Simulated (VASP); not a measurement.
Input of a VASP 6.6.1 run:

File INCAR:

```
SYSTEM = Pt
  PREC = Accurate
  ENCUT = 500
  EDIFF = 1E-6
  ISMEAR = -1
  SIGMA = 0.15
  LREAL = .FALSE.
  LASPH = .TRUE.
  NELM = 120
  ALGO = Normal
  ISIF = 2
  LWAVE = .FALSE.
  LCHARG = .FALSE.
  GGA = PS
  NBANDS = 17
  GGA_COMPAT = .FALSE.
```

The input KPOINTS:

```
Automatic mesh
0
G
  14 14 7
  0 0 0
```

The input POSCAR:

```
Pt
1.0
    2.7606660000      0.0276066600      0.0276066600
   -1.3564249300      2.3770036700      0.0101047400
    0.0479213400      0.0479213400      4.7921340000
Pt
2
Direct
    0.6666666667      0.3333333333      0.7500000000
    0.3333333333      0.6666666667      0.2500000000
```

Potentials or basis: VASP PAW PBE potentials, release 64 (Pt).

Run with:

```console
$ cat potpaw_PBE.64/Pt/POTCAR > POTCAR
$ mpirun -np 1 vasp_std > vasp.out
```

(1) Predict the band gap on the k mesh.

(2) Predict the largest force.

## Answers

(1) zero (bands 10 and 11 overlap by 1.31 eV).

(2) 0.006 eV/Å.

Caveat: the cell stands under tension; the PAW data sets were made with another functional, which shifts forces and pressure a little; spin-orbit coupling is left out, which moves the levels of the heavy elements.

Run time: the PBEsol single point behind this (2 atoms in its input) took 5.3 min on one MPI rank of virtual AMD Turin. The host was shared with other jobs, which can slow a run.
